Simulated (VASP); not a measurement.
# TaN (P6_3mc) in VASP: notebook

TaN is run at these levels: PBEsol+U; tasks: single point.

All numbers are computed with VASP 6.6.1; they aren't measurements. Logs are shortened: lines on timing, memory, paths and dates and some standing lists are left out, and cuts for length are marked.

### 1 The cell of the first run

It takes space group P6_3mc (No. 186, hexagonal). The conventional cell has a = 3.050 Å, b = 3.050 Å, c = 4.940 Å, α = 90.00°, β = 90.00°, γ = 120.00°. Within 2.5 Å of Ta (site symmetry 3m) lie 4 N at 1.85 to 1.90 Å. N (site symmetry 3m) has 4 Ta at 1.85 to 1.90 Å within 2.5 Å.

### 2 Single point, PBEsol+U, non-collinear spin, twin_end start

Contents of INCAR:

```
SYSTEM = TaN
PREC = Accurate
ENCUT = 700
EDIFF = 1E-6
ISMEAR = 0
SIGMA = 0.05
LREAL = .False.
LASPH = .True.
NELM = 200
ALGO = Normal
ISIF = 2
LWAVE = .False.
LCHARG = .True.
LNONCOLLINEAR = .True.
MAGMOM = 0.03 0 0.05 0.03 0 0.05 0.01 0 0.02 0.01 0 0.02
LORBIT = 11
LMAXMIX = 4
LDAU = .True.
LDAUTYPE = 2
LDAUL = 2 -1
LDAUU = 6 0
LDAUJ = 0 0
LDAUPRINT = 1
GGA = PS
LVHAR = .True.
NBANDS = 50
GGA_COMPAT = .False.
```

Contents of KPOINTS:

```
regular mesh
0
Gamma
  7 7 4
  0 0 0
```

Contents of POSCAR:

```
TaN
1.0
    3.0500020400      0.0000000000      0.0000000000
   -1.5250010200      2.6413792500      0.0000000000
    0.0000000000      0.0000000000      4.9400015300
Ta N
2 2
Direct
    0.3333333333      0.6666666667      0.0000000000
    0.6666666667      0.3333333333      0.5000000000
    0.3333333333      0.6666666667      0.3850000000
    0.6666666667      0.3333333333      0.8850000000
```

Potentials or basis: VASP PAW PBE potentials, release 64 (Ta_sv_GW, N).

On the command line:

```bash
cat potpaw_PBE.64/Ta_sv_GW/POTCAR potpaw_PBE.64/N/POTCAR > POTCAR
mpirun -np 1 vasp_ncl > vasp.out
```

OUTCAR:

```text
SYSTEM = TaN
   PREC = Accurate
   ENCUT = 700
   EDIFF = 1E-6
   ISMEAR = 0
   LREAL = .False.
   LASPH = .True.
   NELM = 200
   ISIF = 2
   LNONCOLLINEAR = .True.
   LORBIT = 11
   GGA = PS

 ion  position               nearest neighbor table
   1  0.333  0.667  0.000-   4 1.85   4 1.85   4 1.85   3 1.90   2 3.03   2 3.03   2 3.03   2 3.03
                             2 3.03   2 3.03
   2  0.667  0.333  0.500-   3 1.85   3 1.85   3 1.85   4 1.90   1 3.03   1 3.03   1 3.03   1 3.03
                             1 3.03   1 3.03
   3  0.333  0.667  0.385-   2 1.85   2 1.85   2 1.85   1 1.90
   4  0.667  0.333  0.885-   1 1.85   1 1.85   1 1.85   2 1.90

  LATTYP: Found a hexagonal cell.
 ALAT       =     3.0500020400
 C/A-ratio  =     1.6196715495

  Lattice vectors:

 A1 = (   3.0500020400,   0.0000000000,   0.0000000000)
 A2 = (  -1.5250010200,   2.6413792500,   0.0000000000)
 A3 = (   0.0000000000,   0.0000000000,   4.9400015300)

Analysis of symmetry for initial positions (statically):
=====================================================================
 Subroutine PRICEL returns:
 Original cell was already a primitive cell.

 Routine SETGRP: Setting up the symmetry group for a
 hexagonal supercell.

 Subroutine GETGRP returns: Found 12 space group operations
 (whereof  6 operations were pure point group operations)
 out of a pool of 24 trial point group operations.

The static configuration has the point symmetry C_3v.
 The point group associated with its full space group is C_6v.

Analysis of symmetry for dynamics (positions and initial velocities):
=====================================================================
 Subroutine PRICEL returns:
 Original cell was already a primitive cell.

 Routine SETGRP: Setting up the symmetry group for a
 hexagonal supercell.

 Subroutine GETGRP returns: Found 12 space group operations
 (whereof  6 operations were pure point group operations)
 out of a pool of 24 trial point group operations.

The dynamic configuration has the point symmetry C_3v.
 The point group associated with its full space group is C_6v.
[... 259 lines left out ...]

 number of electron      35.9999997 magnetization       0.0105613     -0.0003056      0.0182788

 Free energy of the ion-electron system (eV)
  ---------------------------------------------------
  ext. energy  EPLUGINS =         0.00000000
  ---------------------------------------------------
  free energy    TOTEN  =       -33.76294320 eV

  energy without entropy =      -33.75940640  energy(sigma->0) =      -33.76117480

 E-fermi :  14.8367     XC(G=0): -14.1112

 val. band max:       14.8218528957   @ k =   0.0000   0.1429   0.2500
 cond. band min:      14.8462074365   @ k =   0.1429   0.0000   0.2500
 fundamental gap:      0.0243545408
 Fermi energy:        14.8367018096

 k-point     1 :       0.0000    0.0000    0.0000
  band No.  band energies     occupation
      1     -54.6163      1.00000
      2     -54.6133      1.00000
      3     -54.5230      1.00000
      4     -54.5200      1.00000
      5     -22.2859      1.00000
      6     -22.2805      1.00000
[... 1213 lines left out ...]
     47      20.9188      0.00000
     48      20.9245      0.00000

 [... further k-points ...]

 [bands above 48 left out]

------------------------ aborting loop because EDIFF is reached ----------------------------------------

  FORCE on cell =-STRESS in cart. coord.  units (eV):
  Direction    XX          YY          ZZ          XY          YZ          ZX
  --------------------------------------------------------------------------------------
  -------------------------------------------------------------------------------------
  Total       40.1994980     40.1994920     35.5841793      0.0000053      0.0000028      0.0000030
  in kB     1618.3529233   1618.3526846   1432.5492473      0.0002133      0.0001122      0.0001211
  external PRESSURE =    1556.4182851 kB  Pullay stress =       0.0000000 kB

 VOLUME and BASIS-vectors are now :
 -----------------------------------------------------------------------------
  energy-cutoff  :      700.00
  volume of cell :       39.80
      direct lattice vectors                 reciprocal lattice vectors
     3.050002040  0.000000000  0.000000000     0.327868633  0.189295043  0.000000000
    -1.525001020  2.641379250  0.000000000     0.000000000  0.378590087  0.000000000
     0.000000000  0.000000000  4.940001530     0.000000000  0.000000000  0.202429087

 POSITION                                       TOTAL-FORCE (eV/Angst)
 -----------------------------------------------------------------------------------
     -0.00000      1.76092      0.00000         0.000000      0.000003      2.383800
      1.52500      0.88046      2.47000         0.000001     -0.000002      2.383800
     -0.00000      1.76092      1.90190        -0.000001      0.000002     -2.383797
      1.52500      0.88046      4.37190        -0.000001     -0.000003     -2.383803
 -----------------------------------------------------------------------------------
    total drift:                               -0.000002     -0.000001      0.000001

  FREE ENERGIE OF THE ION-ELECTRON SYSTEM (eV)
  ---------------------------------------------------
  free  energy   TOTEN  =       -33.7629431969 eV

  energy  without entropy=      -33.7594064002  energy(sigma->0) =      -33.76117480

 total charge

# of ion       s       p       d       f       tot
--------------------------------------------------
    1        3.571   6.103   2.741   0.245  12.659
    2        3.571   6.103   2.741   0.245  12.659
    3        1.297   2.767   0.000   0.000   4.064
    4        1.297   2.767   0.000   0.000   4.064
--------------------------------------------------
tot          9.735  17.740   5.481   0.489  33.446

 magnetization (x)

# of ion       s       p       d       f       tot
--------------------------------------------------
    1        0.000   0.000   0.005   0.000   0.005
    2        0.000   0.000   0.005   0.000   0.005
    3        0.000  -0.000   0.000   0.000  -0.000
    4        0.000  -0.000   0.000   0.000  -0.000
--------------------------------------------------
tot          0.000  -0.000   0.009   0.000   0.010

 magnetization (y)

# of ion       s       p       d       f       tot
--------------------------------------------------
    1       -0.000  -0.000  -0.000  -0.000  -0.000
    2       -0.000  -0.000  -0.000  -0.000  -0.000
    3       -0.000   0.000   0.000   0.000   0.000
    4       -0.000   0.000   0.000   0.000   0.000
--------------------------------------------------
tot         -0.000   0.000  -0.000  -0.000  -0.000

 magnetization (z)

# of ion       s       p       d       f       tot
--------------------------------------------------
    1        0.000   0.000   0.008   0.000   0.009
    2        0.000   0.000   0.008   0.000   0.009
    3        0.000  -0.000   0.000   0.000  -0.000
    4        0.000  -0.000   0.000   0.000  -0.000
--------------------------------------------------
tot          0.001  -0.001   0.016   0.001   0.017
```

OSZICAR:

```text
N       E                     dE             d eps       ncg     rms          rms(c)
DAV:   1     0.402529456956E+03    0.40253E+03   -0.26625E+04 19640   0.188E+03
DAV:   2    -0.121317035443E+02   -0.41466E+03   -0.40043E+03 24084   0.502E+02
DAV:   3    -0.419138348130E+02   -0.29782E+02   -0.29354E+02 25328   0.143E+02
[... 13 lines left out ...]
DAV:  17    -0.337629228128E+02   -0.26402E-04   -0.15121E-04 26408   0.827E-02    0.113E+00
DAV:  18    -0.337629293236E+02   -0.65108E-05   -0.92763E-06 24636   0.212E-02    0.675E-01
DAV:  19    -0.337629363688E+02   -0.70452E-05   -0.74627E-06 24250   0.160E-02    0.152E-01
DAV:  20    -0.337629434513E+02   -0.70826E-05   -0.45260E-06 21390   0.119E-02    0.847E-02
DAV:  21    -0.337629431969E+02    0.25448E-06   -0.18025E-07 12450   0.331E-03
   1 F= -.33762943E+02 E0= -.33761175E+02  d E =-.353680E-02  mag=     0.0104    -0.0003     0.0180
```

stdout:

```text
POSCAR found type information on POSCAR TaN
 POSCAR found :  2 types and       4 ions
 scaLAPACK will be used
 -----------------------------------------------------------------------------
|                                                                             |
|                                                                             |
|     You enforced a specific xc type in the INCAR file but a different       |
|     I HOPE YOU KNOW WHAT YOU ARE DOING!                                     |
|                                                                             |
 -----------------------------------------------------------------------------

 LDA part: xc-table for (Slater+PW92), standard interpolation
 POSCAR, INCAR and KPOINTS ok, starting setup
 FFT: planning ... GRIDC
 FFT: planning ... GRID_SOFT
 FFT: planning ... GRID
 WAVECAR not read
 entering main loop
```

Run time: 31 min. Hardware: 1 thread of Intel Xeon Platinum 8259CL at 2.50GHz (Skylake/Cascade Lake), shared host; peak memory 0.93 GiB.

What came out:

```
Free energy                                           : -33.7629 eV
Pressure                                              : 155.6 GPa
Largest force                                         : 2.384 eV/Å
Band gap on the k mesh                                : zero (bands 36 and 37 overlap by 2.69 eV)
Net moment                                            : 0.02 μB per cell
Valence electrons inside the program's atomic spheres : Ta 12.66; N 4.06
```

Forces in eV/Å, atoms in the order of the input:
```
Ta   0.000  0.000  2.384
Ta   0.000  0.000  2.384
N    0.000  0.000 -2.384
N    0.000  0.000 -2.384
```

Stress tensor (GPa, compression positive):
```
161.84   0.00   0.00
  0.00 161.84   0.00
  0.00   0.00 143.25
```

Moments on the atoms (μB; x, y, z):
```
Ta  0.01 0.00 0.01
Ta  0.01 0.00 0.01
N   0.00 0.00 0.00
N   0.00 0.00 0.00
```

Caveat: the stress differs along the axes, from 143 to 162 GPa; the PAW data sets were made with another functional, which shifts forces and pressure a little; spin-orbit coupling is left out, which moves the levels of the heavy elements.

### 3 Single point, PBEsol+U, non-collinear spin, twin_end start, moments held on the sites

Contents of INCAR:

```
PREC = Accurate ; ENCUT = 600
EDIFF = 1E-6 ; ISMEAR = 0
SIGMA = 0.05 ; LREAL = F
LASPH = T ; NELM = 200
ALGO = Normal ; ISIF = 2
LWAVE = F ; LCHARG = F
LNONCOLLINEAR = T ; MAGMOM = 0 0 2 0 0 -1 0 0 0.24 0 0 -0.38
LORBIT = 11 ; I_CONSTRAINED_M = 2
LAMBDA = 10 ; M_CONSTR = 0.354 0.354 0 0.354 0.354 0 0 0 0 0 0 0
RWIGS = 1.50 0.71 ; ISYM = -1
AMIX = 0.2 ; BMIX = 1E-4
AMIX_MAG = 0.8 ; BMIX_MAG = 1E-4
LMAXMIX = 4 ; LDAU = T
LDAUTYPE = 2 ; LDAUL = 2 -1
LDAUU = 6 0 ; LDAUJ = 0 0
LDAUPRINT = 1 ; GGA = PS
NBANDS = 46 ; GGA_COMPAT = F
KPAR = 4
```

Contents of KPOINTS:

```
Automatic mesh
0
Gamma
  7 7 4
```

POSCAR is that of step 2.

Potentials or basis: VASP PAW PBE potentials, release 64 (Ta_pv, N).

On the command line:

```bash
cat potpaw_PBE.64/Ta_pv/POTCAR potpaw_PBE.64/N/POTCAR > POTCAR
mpirun -np 4 vasp_ncl > vasp.out
```

Run time: 15 min. Hardware: 4 MPI ranks of Intel Xeon Platinum 8259CL at 2.50GHz (Skylake/Cascade Lake), shared host; peak memory 0.72 GiB.

The run converged. Its results:

```
Free energy                                           : -27.5178 eV
Largest force                                         : 1.977 eV/Å
Band gap on the k mesh                                : zero (bands 32 and 33 overlap by 1.74 eV)
Net moment                                            : 1.67 μB per cell
Valence electrons inside the program's atomic spheres : Ta 9.70; N 4.07
```

Forces on the atoms (eV/Å):
```
Ta   0.000  0.000  1.977
Ta   0.000  0.000  1.977
N    0.000  0.000 -1.977
N    0.000  0.000 -1.976
```

Levels at points of the mesh, in eV from the Fermi level:
| k point | band 28 | band 29 | band 30 | band 31 | band 32 | band 33 | band 34 | band 35 | band 36 | band 37 |
| --- | --- | --- | --- | --- | --- | --- | --- | --- | --- | --- |
| (0.00, 0.00, 0.00) | -7.37 | -1.79 | -1.79 | -1.21 | -0.52 | 1.08 | 1.15 | 1.15 | 1.52 | 1.52 |
| (0.00, 0.00, 0.50) | -7.94 | 0.19 | 0.19 | 0.19 | 0.19 | 1.06 | 1.06 | 1.75 | 1.75 | 3.30 |

Moments on the atoms (μB; x, y, z):
```
Ta   0.54  0.54  0.00
Ta   0.54  0.54  0.00
N   -0.07 -0.07  0.00
N   -0.07 -0.07  0.00
```

Caveat: moments held by a penalty; the PAW data sets were made with another functional, which shifts forces and pressure a little; spin-orbit coupling is left out, which moves the levels of the heavy elements.

The gap in the log of VASP goes by the Fermi energy; the results here count the filled bands.